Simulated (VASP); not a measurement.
# MoS2 in VASP: single point with PBEsol+D4

Aim: the single point of MoS2 with PBEsol+D4.

Everything below comes from runs of VASP 6.6.1. Logs are shortened: lines on timing, memory, paths and dates and some standing lists are left out, and cuts for length are marked.

### Step 1. The cell of the first run

The cell holds a slab with vacuum, 3 atoms: a = 3.199 Å, b = 3.199 Å, c = 25.920 Å, α = 90.00°, β = 90.00°, γ = 120.00°.

### Step 2. Single point, PBEsol+D4

The input, INCAR:

```
SYSTEM = MoS2
PREC = Accurate
ENCUT = 400
EDIFF = 1E-6
ISMEAR = 0
SIGMA = 0.04
LREAL = .FALSE.
LASPH = .TRUE.
NELM = 120
ALGO = Normal
ISIF = 2
LWAVE = .FALSE.
LCHARG = .FALSE.
LDIPOL = .TRUE.
IDIPOL = 3
DIPOL = 0.5 0.5 0.362
GGA = PS
IVDW = 13
NBANDS = 20
GGA_COMPAT = .FALSE.
NELMDL = -8
```

The input, KPOINTS:

```
Automatic mesh
0
G
  12 12 1
  0 0 0
```

The input, POSCAR:

```
MoS2
1.0
    3.1988338854      0.0000000000      0.0000000000
   -1.5994169427      2.7702714073      0.0000000000
    0.0000000000      0.0000000000     25.9200000000
S Mo
2 1
Direct
    0.6666666667      0.3333333333      0.3025006898
    0.6666666667      0.3333333333      0.4209089630
    0.3333333333      0.6666666667      0.3617703135
```

Potentials or basis: VASP PAW PBE potentials, release 64 (S, Mo_sv).

On the command line:

```bash
cat potpaw_PBE.64/S/POTCAR potpaw_PBE.64/Mo_sv/POTCAR > POTCAR
mpirun -np 1 vasp_std > vasp.out
```

OUTCAR:

```text
SYSTEM = MoS2
   PREC = Accurate
   ENCUT = 400
   EDIFF = 1E-6
   ISMEAR = 0
   LREAL = .FALSE.
   LASPH = .TRUE.
   NELM = 120
   ISIF = 2
   GGA = PS
   IVDW = 13
   NELMDL = -8

 ion  position               nearest neighbor table
   1  0.667  0.333  0.303-   3 2.40   3 2.40   3 2.40
   2  0.667  0.333  0.421-   3 2.40   3 2.40   3 2.40
   3  0.333  0.667  0.362-   2 2.40   2 2.40   2 2.40   1 2.40   1 2.40   1 2.40

  LATTYP: Found a hexagonal cell.
 ALAT       =     3.1988338854
 C/A-ratio  =     8.1029528036

  Lattice vectors:

 A1 = (   3.1988338854,   0.0000000000,   0.0000000000)
 A2 = (  -1.5994169427,   2.7702714073,   0.0000000000)
 A3 = (   0.0000000000,   0.0000000000,  25.9200000000)

Analysis of symmetry for initial positions (statically):
=====================================================================
 Subroutine PRICEL returns:
 Original cell was already a primitive cell.

 Routine SETGRP: Setting up the symmetry group for a
 hexagonal supercell.

 Subroutine GETGRP returns: Found  6 space group operations
 (whereof  6 operations were pure point group operations)
 out of a pool of 24 trial point group operations.

The static configuration has the point symmetry C_3v.

Analysis of symmetry for dynamics (positions and initial velocities):
=====================================================================
 Subroutine PRICEL returns:
 Original cell was already a primitive cell.

 Routine SETGRP: Setting up the symmetry group for a
 hexagonal supercell.

 Subroutine GETGRP returns: Found  6 space group operations
 (whereof  6 operations were pure point group operations)
 out of a pool of 24 trial point group operations.

The dynamic configuration has the point symmetry C_3v.

 Subroutine INISYM returns: Found  6 space group operations
 (whereof  6 operations are pure point group operations),
 and found     1 'primitive' translations

----------------------------------------------------------------------------------------

                                     Primitive cell

  volume of cell :     229.6937

  direct lattice vectors                    reciprocal lattice vectors
     3.198833885  0.000000000  0.000000000     0.312613920  0.180487731  0.000000000
    -1.599416943  2.770271407  0.000000000     0.000000000  0.360975462  0.000000000
     0.000000000  0.000000000 25.920000000     0.000000000  0.000000000  0.038580247

  length of vectors
     3.198833885  3.198833885 25.920000000     0.360975462  0.360975462  0.038580247

  position of ions in fractional coordinates (direct lattice)
     0.666666667  0.333333333  0.302500690
     0.666666667  0.333333333  0.420908963
     0.333333333  0.666666667  0.361770314

  ion indices of the primitive-cell ions
   primitive index   ion index
                 1           1
                 2           2
                 3           3

----------------------------------------------------------------------------------------

 KPOINTS: Automatic mesh

Automatic generation of k-mesh.
 Grid dimensions read from file:
 generate k-points for:   12   12    1

 Generating k-lattice:

  Cartesian coordinates                     Fractional coordinates (reciprocal lattice)
     0.026051160  0.015040644  0.000000000     0.083333333  0.000000000  0.000000000
     0.000000000  0.030081288  0.000000000     0.000000000  0.083333333  0.000000000
     0.000000000  0.000000000  0.038580247     0.000000000  0.000000000  1.000000000

  Length of vectors
     0.030081288  0.030081288  0.038580247

  Shift w.r.t. Gamma in fractional coordinates (k-lattice)
     0.000000000  0.000000000  0.000000000

 Subroutine IBZKPT returns following result:
 ===========================================

 Found     19 irreducible k-points:

 Following reciprocal coordinates:
            Coordinates               Weight
  0.000000  0.000000  0.000000      1.000000
  0.083333  0.000000  0.000000      6.000000
  0.166667  0.000000  0.000000      6.000000
  0.250000 -0.000000  0.000000      6.000000
  0.333333  0.000000  0.000000      6.000000
  0.416667  0.000000  0.000000      6.000000
[... 11 lines left out ...]
  0.333333  0.250000  0.000000     12.000000
  0.333333  0.333333  0.000000      2.000000
   k-points           NKPTS =     19   k-points in BZ     NKDIM =     19   number of bands    NBANDS=     20
   number of dos      NEDOS =    301   number of ions     NIONS =      3
   total plane-waves  NPLWV = 103680
   dimension x,y,z NGX =    24 NGY =   24 NGZ =  180
   dimension x,y,z NGXF=    48 NGYF=   48 NGZF=  360
   ions per type =               2   1
   NGX,Y,Z   is equivalent  to a cutoff of  12.47, 12.47, 11.54 a.u.
   NGXF,Y,Z  is equivalent  to a cutoff of  24.95, 24.95, 23.09 a.u.
 SYSTEM =  MoS2
   PREC   = accura    normal or accurate (medium, high low for compatibility)
   ISTART =      0    job   : 0-new  1-cont  2-samecut
   ICHARG =      2    charge: 1-file 2-atom 10-const
   ISPIN  =      1    spin polarized calculation?
   LNONCOLLINEAR =      F non collinear calculations
   LSORBIT =      F    spin-orbit coupling
   LASPH  =      T    aspherical Exc in radial PAW
   ENCUT  =  400.0 eV  29.40 Ry    5.42 a.u.   5.22  5.22 42.27*2*pi/ulx,y,z
   NELM   =    120;   NELMIN=  2; NELMDL= -8     # of ELM steps
   EDIFF  = 0.1E-05   stopping-criterion for ELM
   LREAL  =      F    real-space projection
   EDIFFG = 0.1E-04   stopping-criterion for IOM
   NSW    =      0    number of steps for IOM
   IBRION =     -1    ionic relax: 0-MD 1-quasi-New 2-CG
   NFREE  =      0    steps in history (QN), initial steepest desc. (CG)
   ISIF   =      2    stress and relaxation
   ISYM   =      2    0-nonsym 1-usesym 2-fastsym
   POTIM  = 0.5000    time-step for ionic-motion
   TEBEG  =    0.0;   TEEND  =   0.0 temperature during run
   PSTRESS=    0.0 pullay stress
   NELECT =      26.0000    total number of electrons
   NUPDOWN=      -1.0000    fix difference up-down
   EMIN   =  10.00;   EMAX   =-10.00  energy-range for DOS
   EFERMI =   0.00;   METHOD = LEGACY
   ISMEAR =     0;   SIGMA  =   0.04  broadening in eV -4-tet -1-fermi 0-gaus
   EFERMI_NEDOS =   21; number of points for ismear=-14 and -15
   IALGO  =     38    algorithm
   IMIX   =      4    mixing-type and parameters
     AMIX     =   0.40;   BMIX     =  1.00
     AMIX_MAG =   1.60;   BMIX_MAG =  1.00
  volume/ion in A,a.u.               =      76.56       516.68
  Fermi-wavevector in a.u.,A,eV,Ry     =   0.791923  1.496517  8.532785  0.627142
  Thomas-Fermi vector in A             =   1.897559
   LORBIT       =      0    0 simple, 1 ext, 2 COOP (PROOUT), +10 PAW based schemes
   GGA     = PS    functional components
   LHFCALC =     F    Hartree Fock is set to
   AEXX    =    0.0000 exact exchange contribution
   IVDW    =    13    specifies the selected vdW correction
   LEPSILON=     F    determine dielectric tensor
   LRPA    =     F    only Hartree local field effects (RPA)
 non-spin polarized calculation
 Gauss-broadening in eV      SIGMA  =   0.04
  energy-cutoff  :      400.00
  volume of cell :      229.69
 maximum number of plane-waves:      4212
 NGX is ok and might be reduce to    24
   NGX = 11   NGY = 11   NGZ = 85

 dipolmoment           0.000000      0.000000     -0.000032 electrons x Angstroem

 number of electron      26.0000000 magnetization

 dipolmoment           0.000000      0.000000      0.000141 electrons x Angstroem

 Free energy of the ion-electron system (eV)
  ---------------------------------------------------
  ext. energy  EPLUGINS =         0.00000000
  ---------------------------------------------------
  free energy    TOTEN  =       -23.39243634 eV

  energy without entropy =      -23.39243634  energy(sigma->0) =      -23.39243634

 E-fermi :  -2.7123     XC(G=0):  -2.9440

 val. band max:       -2.8840881783   @ k =   0.0000   0.0000   0.0000
 cond. band min:      -1.4798715793   @ k =   0.3333   0.3333   0.0000
 fundamental gap:      1.4042165991
 Fermi energy:        -2.7122546708

 k-point     1 :       0.0000    0.0000    0.0000
  band No.  band energies     occupation
      1     -63.7763      2.00000
      2     -37.9524      2.00000
      3     -37.7618      2.00000
      4     -37.7618      2.00000
      5     -17.1114      2.00000
      6     -15.7044      2.00000
[... 12 lines left out ...]
     19       2.7015      0.00000
     20       3.0120      0.00000

 k-point     2 :       0.0833    0.0000    0.0000
  band No.  band energies     occupation
      1     -63.7739      2.00000
      2     -37.9474      2.00000
      3     -37.7868      2.00000
      4     -37.7674      2.00000
      5     -17.0093      2.00000
      6     -15.6655      2.00000
[... 12 lines left out ...]
     19       2.8354      0.00000
     20       3.2378      0.00000

 k-point     3 :       0.1667    0.0000    0.0000
  band No.  band energies     occupation
      1     -63.7673      2.00000
      2     -37.9341      2.00000
      3     -37.8546      2.00000
      4     -37.7829      2.00000
      5     -16.7195      2.00000
      6     -15.5553      2.00000
[... 12 lines left out ...]
     19       3.2264      0.00000
     20       3.6673      0.00000

 k-point     4 :       0.2500   -0.0000    0.0000
  band No.  band energies     occupation
      1     -63.7583      2.00000
      2     -37.9461      2.00000
      3     -37.9157      2.00000
      4     -37.8040      2.00000
      5     -16.2921      2.00000
      6     -15.3939      2.00000
[... 314 lines left out ...]
 k-point    18 :       0.3333    0.2500    0.0000
  band No.  band energies     occupation
      1     -63.7371      2.00000
      2     -38.0632      2.00000
      3     -37.9506      2.00000
      4     -37.8722      2.00000
      5     -15.0799      2.00000
      6     -14.9082      2.00000
[... 12 lines left out ...]
     19       5.2056      0.00000
     20       6.3110      0.00000

 k-point    19 :       0.3333    0.3333    0.0000
  band No.  band energies     occupation
      1     -63.7358      2.00000
      2     -38.0371      2.00000
      3     -37.9919      2.00000
      4     -37.8698      2.00000
      5     -15.0039      2.00000
      6     -14.8702      2.00000
[... 12 lines left out ...]
     19       4.6624      0.00000
     20       6.6078      0.00000

------------------------ aborting loop because EDIFF is reached ----------------------------------------

 vacuum level on the upper side and lower side of the slab       (xc-potential included)        -0.007        -0.010

  DFT-D4 for vdW energy calculation

  Edisp (eV):   -0.49327

  FORCE on cell =-STRESS in cart. coord.  units (eV):
  Direction    XX          YY          ZZ          XY          YZ          ZX
  --------------------------------------------------------------------------------------
  -------------------------------------------------------------------------------------
  Total      -2.16392    -2.16392     0.00633     0.00000     0.00000     0.00000
  in kB     -15.09398   -15.09398     0.04418     0.00000     0.00000     0.00000
  external pressure =      -10.05 kB  Pullay stress =        0.00 kB

 VOLUME and BASIS-vectors are now :
 -----------------------------------------------------------------------------
  energy-cutoff  :      400.00
  volume of cell :      229.69
      direct lattice vectors                 reciprocal lattice vectors
     3.198833885  0.000000000  0.000000000     0.312613920  0.180487731  0.000000000
    -1.599416943  2.770271407  0.000000000     0.000000000  0.360975462  0.000000000
     0.000000000  0.000000000 25.920000000     0.000000000  0.000000000  0.038580247

 POSITION                                       TOTAL-FORCE (eV/Angst)
 -----------------------------------------------------------------------------------
      1.59942      0.92342      7.84082         0.000000      0.000000     -0.010002
      1.59942      0.92342     10.90996        -0.000000      0.000000      0.062025
     -0.00000      1.84685      9.37709        -0.000000     -0.000000     -0.052024
 -----------------------------------------------------------------------------------
    total drift:                                0.000000     -0.000000     -0.000061

  FREE ENERGIE OF THE ION-ELECTRON SYSTEM (eV)
  ---------------------------------------------------
  free  energy   TOTEN  =       -23.8857027931 eV

  energy  without entropy=      -23.8857027931  energy(sigma->0) =      -23.88570279

 vacuum level on the upper side and lower side of the slab         2.965         2.963
```

Wall time 1.8 min (1 thread of Intel Xeon 8481C, shared host); peak memory 0.3 GiB.

Results:

```yaml
Free_energy: -23.8857 eV
Largest_force: 0.062 eV/Å
Band_gap_on_the_k_mesh: 1.40 eV (least direct gap 1.59 eV)
Dispersion_energy_per_atom: -0.164 eV
```

Forces in eV/Å, atoms in the order of the input:
```
S    0.000  0.000 -0.010
S    0.000  0.000  0.062
Mo   0.000  0.000 -0.052
```

Caveat: the PAW data sets were made with another functional, which shifts forces and pressure a little.
